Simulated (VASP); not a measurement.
Wanted: the native input for a VASP 6.6.1 run.

| Quantity | Value |
| --- | --- |
| Task | single point |
| Functional | r2SCAN |
| Potentials or basis | VASP PAW PBE potentials, release 64 (C) |
| Cutoff | 580 eV |
| k mesh | 15 × 15 × 1 |
| Occupations | gaussian, width 0.05 eV |
| Spin | no spin polarisation |
| Dipole correction | yes |
| Further INCAR settings | ALGO = Normal; EDIFF = 1e-06; NBANDS = 11 |

System: C, a slab with vacuum.

```xyz
2
Lattice="2.4559 0.0000 0.0000 -1.2279 2.1269 0.0000 0.0000 0.0000 20.0000" Properties=species:S:1:pos:R:3 pbc="T T T"
C     0.0000    0.0000   10.0000
C     1.2279    0.7090   10.0000
```

The input as run:

POSCAR

```
C
1.0
    2.4558799820      0.0000000000      0.0000000000
   -1.2279399910      2.1268544530      0.0000000000
    0.0000000000      0.0000000000     20.0000000000
C
2
Direct
    0.0000000000      0.0000000000      0.5000000000
    0.6666666667      0.3333333333      0.5000000000
```

INCAR.step1

```
SYSTEM = C
  PREC = Accurate
  ENCUT = 580
  ISMEAR = 0
  SIGMA = 0.05
  LREAL = .FALSE.
  LASPH = .TRUE.
  NELM = 120
  LDIPOL = .TRUE.
  IDIPOL = 3
  DIPOL = 0.5 0.5 0.500
  NBANDS = 11
  GGA = PE
  ALGO = Normal
  EDIFF = 1E-5
  LWAVE = .TRUE.
  LCHARG = .FALSE.
  GGA_COMPAT = .FALSE.
  NELMDL = -8
```

INCAR.step2

```
SYSTEM = C
  PREC = Accurate
  ENCUT = 580
  EDIFF = 1E-6
  ISMEAR = 0
  SIGMA = 0.05
  LREAL = .FALSE.
  LASPH = .TRUE.
  NELM = 120
  ALGO = Normal
  ISIF = 2
  LWAVE = .FALSE.
  LCHARG = .FALSE.
  LDIPOL = .TRUE.
  IDIPOL = 3
  DIPOL = 0.5 0.5 0.500
  METAGGA = R2SCAN
  LMIXTAU = .TRUE.
  NBANDS = 11
  ISTART = 1
  GGA_COMPAT = .FALSE.
```

KPOINTS

```
Automatic mesh
0
G
  15 15 1
  0 0 0
```

Potentials or basis: VASP PAW PBE potentials, release 64 (C).

The run is started by

```bash
$ cat potpaw_PBE.64/C/POTCAR > POTCAR
$ cp INCAR.step1 INCAR
$ mpirun -np 1 vasp_std > vasp.out
$ cp INCAR.step2 INCAR
$ mpirun -np 1 vasp_std > vasp.out
```

It gave:

```json
{"Band gap on the k mesh": "zero (filled and empty bands touch)"}
```

Wall time 3.5 min on 1 thread of Intel Xeon 8481C (shared host), peak memory 0.25 GiB.
